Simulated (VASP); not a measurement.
A run of VASP 6.6.1 is set up as follows.

The input INCAR:

```
SYSTEM = CoO
PREC = Accurate
ENCUT = 700
EDIFF = 1E-6
ISMEAR = -1
SIGMA = 0.05
LREAL = .False.
LASPH = .True.
NELM = 200
ALGO = Normal
ISIF = 2
LWAVE = .False.
LCHARG = .False.
ISPIN = 2
MAGMOM = 2 0
LORBIT = 11
LMAXMIX = 4
GGA = PE
NBANDS = 22
GGA_COMPAT = .False.
```

Contents of KPOINTS:

```
Automatic mesh
0
Gamma
  10 10 10
  0 0 0
```

Contents of POSCAR:

```
CoO
1.0
    1.6336438949      0.9431847425      2.6168066281
   -1.6336438949      0.9431847425      2.6168066281
    0.0000000000     -1.8863694850      2.6168066281
Co O
1 1
Direct
    0.9989783200      0.9989783200      0.9989783200
    0.7510210300      0.7510210300      0.7510210300
```

Potentials or basis: VASP PAW PBE potentials, release 64 (Co_sv, O).

Launch:

```console
$ cat potpaw_PBE.64/Co_sv/POTCAR potpaw_PBE.64/O/POTCAR > POTCAR
$ mpirun -np 1 vasp_std > vasp.out
```

Task: Predict the net moment.

Result: 2.90 μB per cell.

Task: Estimate the pressure.

Result: -7.1 GPa.

Stress tensor (GPa, compression positive):
```
-8.50  0.00  0.00
 0.00 -8.50  0.00
 0.00  0.00 -4.17
```

Caveat: the cell stands under tension; a cell with one magnetic atom can't hold antiferromagnetic order, which such compounds often take.

The PBE single point behind this (2 atoms in its input) took 90 s (wall time) on one MPI rank of Intel Xeon 6975P-C (Granite Rapids). The host was shared with other jobs.
